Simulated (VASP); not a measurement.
# BiTe (F-43m) in VASP: notebook

BiTe is run at these levels: PBE; tasks: single point.

Everything below comes from runs of VASP 6.6.1. Logs are shortened: lines on timing, memory, paths and dates and some standing lists are left out, and cuts for length are marked.

## 1. The cell of the first run

Symmetry: F-43m, No. 216, cubic system. The conventional cell has a = 7.017 Å, b = 7.017 Å, c = 7.017 Å, α = 90.00°, β = 90.00°, γ = 90.00°. Bi (site symmetry -43m) has 4 Te at 3.04 Å within 4.0 Å. Within 4.0 Å of Te (site symmetry -43m) lie 4 Bi at 3.04 Å.

## 2. Single point, PBE (43.19 Å³/atom)

File INCAR:

```
SYSTEM = BiTe
ALGO = Normal ; EDIFF = 1E-6
ENCUT = 500 ; GGA = PE
GGA_COMPAT = .FALSE. ; ISIF = 2
ISMEAR = 0 ; LASPH = .TRUE.
LCHARG = .TRUE. ; LELF = .TRUE.
LREAL = .FALSE. ; LVHAR = .TRUE.
LWAVE = .FALSE. ; NBANDS = 18
NELM = 120 ; PREC = Accurate
SIGMA = 0.05
```

File KPOINTS:

```
k-points
0
G
  8 8 8
  0 0 0
```

File POSCAR:

```
BiTe
1.0
    0.0000000000      3.5085550348      3.5085550348
    3.5085550348      0.0000000000      3.5085550348
    3.5085550348      3.5085550348      0.0000000000
Bi Te
1 1
Direct
    0.0000000000      0.0000000000      0.0000000000
    0.2500000000      0.2500000000      0.2500000000
```

Potentials or basis: VASP PAW PBE potentials, release 64 (Bi_d, Te).

Run with:

```
> cat potpaw_PBE.64/Bi_d/POTCAR potpaw_PBE.64/Te/POTCAR > POTCAR
> mpirun -np 1 vasp_std > vasp.out
```

OUTCAR:

```text
SYSTEM = BiTe
   EDIFF = 1E-6
   ENCUT = 500
   GGA = PE
   ISIF = 2
   ISMEAR = 0
   LASPH = .TRUE.
   LREAL = .FALSE.
   NELM = 120
   PREC = Accurate

 ion  position               nearest neighbor table
   1  0.000  0.000  0.000-   2 3.04   2 3.04   2 3.04   2 3.04
   2  0.250  0.250  0.250-   1 3.04   1 3.04   1 3.04   1 3.04

  LATTYP: Found a face centered cubic cell.
 ALAT       =     7.0171100696

  Lattice vectors:

 A1 = (   0.0000000000,   3.5085550348,   3.5085550348)
 A2 = (   3.5085550348,   0.0000000000,   3.5085550348)
 A3 = (   3.5085550348,   3.5085550348,   0.0000000000)

Analysis of symmetry for initial positions (statically):
=====================================================================
 Subroutine PRICEL returns:
 Original cell was already a primitive cell.

 Routine SETGRP: Setting up the symmetry group for a
 face centered cubic supercell.

 Subroutine GETGRP returns: Found 24 space group operations
 (whereof 24 operations were pure point group operations)
 out of a pool of 48 trial point group operations.

The static configuration has the point symmetry T_d .

Analysis of symmetry for dynamics (positions and initial velocities):
=====================================================================
 Subroutine PRICEL returns:
 Original cell was already a primitive cell.

 Routine SETGRP: Setting up the symmetry group for a
 face centered cubic supercell.

 Subroutine GETGRP returns: Found 24 space group operations
 (whereof 24 operations were pure point group operations)
 out of a pool of 48 trial point group operations.

The dynamic configuration has the point symmetry T_d .

 Subroutine INISYM returns: Found 24 space group operations
 (whereof 24 operations are pure point group operations),
 and found     1 'primitive' translations

----------------------------------------------------------------------------------------

                                     Primitive cell

  volume of cell :      86.3803

  direct lattice vectors                    reciprocal lattice vectors
     0.000000000  3.508555035  3.508555035    -0.142508809  0.142508809  0.142508809
     3.508555035  0.000000000  3.508555035     0.142508809 -0.142508809  0.142508809
     3.508555035  3.508555035  0.000000000     0.142508809  0.142508809 -0.142508809

  length of vectors
     4.961846115  4.961846115  4.961846115     0.246832498  0.246832498  0.246832498

  position of ions in fractional coordinates (direct lattice)
     0.000000000  0.000000000  0.000000000
     0.250000000  0.250000000  0.250000000

  ion indices of the primitive-cell ions
   primitive index   ion index
                 1           1
                 2           2

----------------------------------------------------------------------------------------

 KPOINTS: k-points

Automatic generation of k-mesh.
 Grid dimensions read from file:
 generate k-points for:    8    8    8

 Generating k-lattice:

  Cartesian coordinates                     Fractional coordinates (reciprocal lattice)
    -0.017813601  0.017813601  0.017813601     0.125000000  0.000000000  0.000000000
     0.017813601 -0.017813601  0.017813601     0.000000000  0.125000000  0.000000000
     0.017813601  0.017813601 -0.017813601     0.000000000  0.000000000  0.125000000

  Length of vectors
     0.030854062  0.030854062  0.030854062

  Shift w.r.t. Gamma in fractional coordinates (k-lattice)
     0.000000000  0.000000000  0.000000000

 Subroutine IBZKPT returns following result:
 ===========================================

 Found     29 irreducible k-points:

 Following reciprocal coordinates:
            Coordinates               Weight
  0.000000  0.000000  0.000000      1.000000
  0.125000  0.000000  0.000000      8.000000
  0.250000  0.000000  0.000000      8.000000
  0.375000  0.000000  0.000000      8.000000
  0.500000  0.000000  0.000000      4.000000
  0.125000  0.125000  0.000000      6.000000
[... 16 lines left out ...]
  0.500000  0.250000  0.125000     48.000000
 -0.375000  0.250000  0.125000     24.000000
 [... further k-points ...]
   k-points           NKPTS =     29   k-points in BZ     NKDIM =     29   number of bands    NBANDS=     18
   number of dos      NEDOS =    301   number of ions     NIONS =      2
   total plane-waves  NPLWV =  46656
   dimension x,y,z NGX =    36 NGY =   36 NGZ =   36
   dimension x,y,z NGXF=    72 NGYF=   72 NGZF=   72
   ions per type =               1   1
   NGX,Y,Z   is equivalent  to a cutoff of  12.06, 12.06, 12.06 a.u.
   NGXF,Y,Z  is equivalent  to a cutoff of  24.12, 24.12, 24.12 a.u.
 SYSTEM =  BiTe
   PREC   = accura    normal or accurate (medium, high low for compatibility)
   ISTART =      0    job   : 0-new  1-cont  2-samecut
   ICHARG =      2    charge: 1-file 2-atom 10-const
   ISPIN  =      1    spin polarized calculation?
   LNONCOLLINEAR =      F non collinear calculations
   LSORBIT =      F    spin-orbit coupling
   LASPH  =      T    aspherical Exc in radial PAW
   ENCUT  =  500.0 eV  36.75 Ry    6.06 a.u.   9.05  9.05  9.05*2*pi/ulx,y,z
   NELM   =    120;   NELMIN=  2; NELMDL= -5     # of ELM steps
   EDIFF  = 0.1E-05   stopping-criterion for ELM
   LREAL  =      F    real-space projection
   EDIFFG = 0.1E-04   stopping-criterion for IOM
   NSW    =      0    number of steps for IOM
   IBRION =     -1    ionic relax: 0-MD 1-quasi-New 2-CG
   NFREE  =      0    steps in history (QN), initial steepest desc. (CG)
   ISIF   =      2    stress and relaxation
   ISYM   =      2    0-nonsym 1-usesym 2-fastsym
   POTIM  = 0.5000    time-step for ionic-motion
   TEBEG  =    0.0;   TEEND  =   0.0 temperature during run
   PSTRESS=    0.0 pullay stress
   NELECT =      21.0000    total number of electrons
   NUPDOWN=      -1.0000    fix difference up-down
   EMIN   =  10.00;   EMAX   =-10.00  energy-range for DOS
   EFERMI =   0.00;   METHOD = LEGACY
   ISMEAR =     0;   SIGMA  =   0.05  broadening in eV -4-tet -1-fermi 0-gaus
   EFERMI_NEDOS =   21; number of points for ismear=-14 and -15
   IALGO  =     38    algorithm
   IMIX   =      4    mixing-type and parameters
     AMIX     =   0.40;   BMIX     =  1.00
     AMIX_MAG =   1.60;   BMIX_MAG =  1.00
  volume/ion in A,a.u.               =      43.19       291.46
  Fermi-wavevector in a.u.,A,eV,Ry     =   1.021746  1.930820 14.204006  1.043965
  Thomas-Fermi vector in A             =   2.155388
   LORBIT       =      0    0 simple, 1 ext, 2 COOP (PROOUT), +10 PAW based schemes
   GGA     = PE    functional components
   LHFCALC =     F    Hartree Fock is set to
   AEXX    =    0.0000 exact exchange contribution
   IVDW    =     0    specifies the selected vdW correction
   LEPSILON=     F    determine dielectric tensor
   LRPA    =     F    only Hartree local field effects (RPA)
 non-spin polarized calculation
 Gauss-broadening in eV      SIGMA  =   0.05
  energy-cutoff  :      500.00
  volume of cell :       86.38
 maximum number of plane-waves:      2209
   NGX = 19   NGY = 19   NGZ = 19

 number of electron      21.0000008 magnetization

 Free energy of the ion-electron system (eV)
  ---------------------------------------------------
  ext. energy  EPLUGINS =         0.00000000
  ---------------------------------------------------
  free energy    TOTEN  =        -6.59577910 eV

  energy without entropy =       -6.59146501  energy(sigma->0) =       -6.59362205

 E-fermi :   4.7159     XC(G=0):  -8.1225

 val. band max:        4.7064406992   @ k =  -0.3750   0.3750   0.1250
 cond. band min:       4.7638066434   @ k =  -0.1250   0.1250   0.0000
 fundamental gap:      0.0573659441
 Fermi energy:         4.7158700950

 k-point     1 :       0.0000    0.0000    0.0000
  band No.  band energies     occupation
      1     -18.8172      2.00000
      2     -18.8172      2.00000
      3     -18.8172      2.00000
      4     -18.7984      2.00000
      5     -18.7984      2.00000
      6      -8.9297      2.00000
[... 10 lines left out ...]
     17      11.6805      0.00000
     18      11.6805      0.00000

 k-point     2 :       0.1250    0.0000    0.0000
  band No.  band energies     occupation
      1     -18.8176      2.00000
      2     -18.8168      2.00000
      3     -18.8168      2.00000
      4     -18.7984      2.00000
      5     -18.7984      2.00000
      6      -8.8307      2.00000
[... 10 lines left out ...]
     17      11.2947      0.00000
     18      12.5557      0.00000

 k-point     3 :       0.2500    0.0000    0.0000
  band No.  band energies     occupation
      1     -18.8185      2.00000
      2     -18.8158      2.00000
      3     -18.8158      2.00000
      4     -18.7984      2.00000
      5     -18.7984      2.00000
      6      -8.5531      2.00000
[... 10 lines left out ...]
     17      11.1573      0.00000
     18      14.0735      0.00000

 k-point     4 :       0.3750    0.0000    0.0000
  band No.  band energies     occupation
      1     -18.8194      2.00000
      2     -18.8149      2.00000
      3     -18.8149      2.00000
      4     -18.7982      2.00000
      5     -18.7982      2.00000
      6      -8.1818      2.00000
[... 10 lines left out ...]
     17      11.2043      0.00000
     18      13.5263      0.00000

 k-point     5 :       0.5000    0.0000    0.0000
  band No.  band energies     occupation
      1     -18.8197      2.00000
      2     -18.8146      2.00000
      3     -18.8146      2.00000
      4     -18.7981      2.00000
      5     -18.7981      2.00000
      6      -7.9723      2.00000
[... 10 lines left out ...]
     17      10.9866      0.00000
     18      12.4631      0.00000

 k-point     6 :       0.1250    0.1250    0.0000
  band No.  band energies     occupation
      1     -18.8182      2.00000
      2     -18.8164      2.00000
      3     -18.8164      2.00000
      4     -18.7987      2.00000
      5     -18.7982      2.00000
      6      -8.7965      2.00000
[... 10 lines left out ...]
     17      12.0166      0.00000
     18      12.0166      0.00000

 k-point     7 :       0.2500    0.1250    0.0000
  band No.  band energies     occupation
      1     -18.8191      2.00000
      2     -18.8156      2.00000
      3     -18.8154      2.00000
      4     -18.7988      2.00000
      5     -18.7980      2.00000
      6      -8.5734      2.00000
[... 10 lines left out ...]
     17      11.7551      0.00000
     18      13.0694      0.00000

 k-point     8 :       0.3750    0.1250    0.0000
  band No.  band energies     occupation
      1     -18.8198      2.00000
      2     -18.8148      2.00000
      3     -18.8145      2.00000
      4     -18.7987      2.00000
      5     -18.7979      2.00000
      6      -8.2148      2.00000
[... 10 lines left out ...]
     17      11.6172      0.00000
     18      13.4197      0.00000
[... 229 lines left out ...]
     17      12.8892      0.00000
     18      13.0908      0.00000

 k-point    20 :      -0.3750    0.3750    0.0000
  band No.  band energies     occupation
      1     -18.8222      2.00000
      2     -18.8128      2.00000
      3     -18.8124      2.00000
      4     -18.7993      2.00000
      5     -18.7975      2.00000
      6      -7.2761      2.00000
[... 10 lines left out ...]
     17      13.4683      0.00000
     18      13.7696      0.00000

 k-point    21 :       0.5000    0.5000    0.0000
  band No.  band energies     occupation
      1     -18.8239      2.00000
      2     -18.8116      2.00000
      3     -18.8116      2.00000
      4     -18.8000      2.00000
      5     -18.7969      2.00000
      6      -7.0650      2.00000
[... 10 lines left out ...]
     17      12.4025      0.00000
     18      12.4507      0.00000

 k-point    22 :       0.3750    0.2500    0.1250
  band No.  band energies     occupation
      1     -18.8201      2.00000
      2     -18.8147      2.00000
      3     -18.8144      2.00000
      4     -18.7989      2.00000
      5     -18.7978      2.00000
      6      -8.2995      2.00000
[... 10 lines left out ...]
     17      12.4785      0.00000
     18      13.0142      0.00000

 k-point    23 :       0.5000    0.2500    0.1250
  band No.  band energies     occupation
      1     -18.8206      2.00000
      2     -18.8143      2.00000
      3     -18.8135      2.00000
      4     -18.7988      2.00000
      5     -18.7978      2.00000
      6      -7.9209      2.00000
[... 10 lines left out ...]
     17      11.8805      0.00000
     18      13.4154      0.00000

 k-point    24 :      -0.3750    0.2500    0.1250
  band No.  band energies     occupation
      1     -18.8207      2.00000
      2     -18.8141      2.00000
      3     -18.8132      2.00000
      4     -18.7987      2.00000
      5     -18.7979      2.00000
      6      -7.6921      2.00000
[... 10 lines left out ...]
     17      11.5169      0.00000
     18      13.4975      0.00000

 [... further k-points ...]

------------------------ aborting loop because EDIFF is reached ----------------------------------------

  FORCE on cell =-STRESS in cart. coord.  units (eV):
  Direction    XX          YY          ZZ          XY          YZ          ZX
  --------------------------------------------------------------------------------------
  -------------------------------------------------------------------------------------
  Total        1.7486214      1.7486214      1.7486214     -0.0000000     -0.0000000     -0.0000000
  in kB       32.4333265     32.4333265     32.4333265     -0.0000000     -0.0000000     -0.0000000
  external PRESSURE =      32.4333265 kB  Pullay stress =       0.0000000 kB

 VOLUME and BASIS-vectors are now :
 -----------------------------------------------------------------------------
  energy-cutoff  :      500.00
  volume of cell :       86.38
      direct lattice vectors                 reciprocal lattice vectors
     0.000000000  3.508555035  3.508555035    -0.142508809  0.142508809  0.142508809
     3.508555035  0.000000000  3.508555035     0.142508809 -0.142508809  0.142508809
     3.508555035  3.508555035  0.000000000     0.142508809  0.142508809 -0.142508809

 POSITION                                       TOTAL-FORCE (eV/Angst)
 -----------------------------------------------------------------------------------
      0.00000      0.00000      0.00000        -0.000000      0.000000     -0.000000
      1.75428      1.75428      1.75428         0.000000     -0.000000      0.000000
 -----------------------------------------------------------------------------------
    total drift:                               -0.000000     -0.000000     -0.000000

  FREE ENERGIE OF THE ION-ELECTRON SYSTEM (eV)
  ---------------------------------------------------
  free  energy   TOTEN  =        -6.5957790973 eV

  energy  without entropy=       -6.5914650103  energy(sigma->0) =       -6.59362205
```

It took 31 s on 1 thread of Intel Xeon (Emerald Rapids), shared host; peak memory 0.22 GiB.

What came out:

```
Free energy            : -6.5958 eV
Pressure               : 3.2 GPa
Band gap on the k mesh : zero (an odd number of electrons rules out a gap without spin polarisation)
```

Caveat: the cell stands under pressure; spin-orbit coupling is left out, which moves the levels of the heavy elements; an odd number of electrons without spin polarisation forces a metal; a magnetic or distorted state may lie lower.

## 3. Single point, PBE

This run uses another cell than the first one, of 41.90 Å³/atom.

File INCAR:

```
SYSTEM = BiTe
ALGO = Normal
EDIFF = 1E-6
ENCUT = 500
GGA = PE
GGA_COMPAT = .FALSE.
ISIF = 2
ISMEAR = 0
LASPH = .TRUE.
LCHARG = .TRUE.
LELF = .TRUE.
LREAL = .FALSE.
LVHAR = .TRUE.
LWAVE = .FALSE.
NBANDS = 18
NELM = 120
PREC = Accurate
SIGMA = 0.05
```

KPOINTS is that of step 2.

File POSCAR:

```
BiTe
1.0
    0.0000000000      3.4733392194      3.4733392194
    3.4733392194      0.0000000000      3.4733392194
    3.4733392194      3.4733392194      0.0000000000
Bi Te
1 1
Direct
    0.0000000000      0.0000000000      0.0000000000
    0.2500000000      0.2500000000      0.2500000000
```

Potentials or basis: VASP PAW PBE potentials, release 64 (Bi_d, Te).

Run with:

```
> cat potpaw_PBE.64/Bi_d/POTCAR potpaw_PBE.64/Te/POTCAR > POTCAR
> mpirun -np 1 vasp_std > vasp.out
```

It took 26 s on 1 thread of Intel Xeon (Emerald Rapids), shared host; peak memory 0.22 GiB.

The run converged. Its results:

```yaml
Free_energy: -6.5328 eV
Pressure: 4.6 GPa
Band_gap_on_the_k_mesh: zero (an odd number of electrons rules out a gap without spin polarisation)
```

Levels at points of the mesh, in eV from the Fermi level:
| k point | band 8 | band 9 | band 10 | band 11 | band 12 | band 13 | band 14 | band 15 |
| --- | --- | --- | --- | --- | --- | --- | --- | --- |
| (0.00, 0.00, 0.00) | -3.05 | -3.05 | -3.05 | -0.30 | -0.30 | -0.30 | 2.90 | 5.96 |
| (0.50, 0.00, 0.00) | -3.76 | -3.76 | -3.68 | 0.72 | 0.72 | 2.66 | 4.70 | 5.68 |
| (0.50, 0.50, 0.00) | -4.57 | -4.57 | -2.03 | -1.21 | 3.14 | 3.14 | 4.79 | 5.81 |

Caveat: the cell stands under pressure; spin-orbit coupling is left out, which moves the levels of the heavy elements; an odd number of electrons without spin polarisation forces a metal; a magnetic or distorted state may lie lower.

The gap in the log of VASP goes by the Fermi energy; the results here count the filled bands.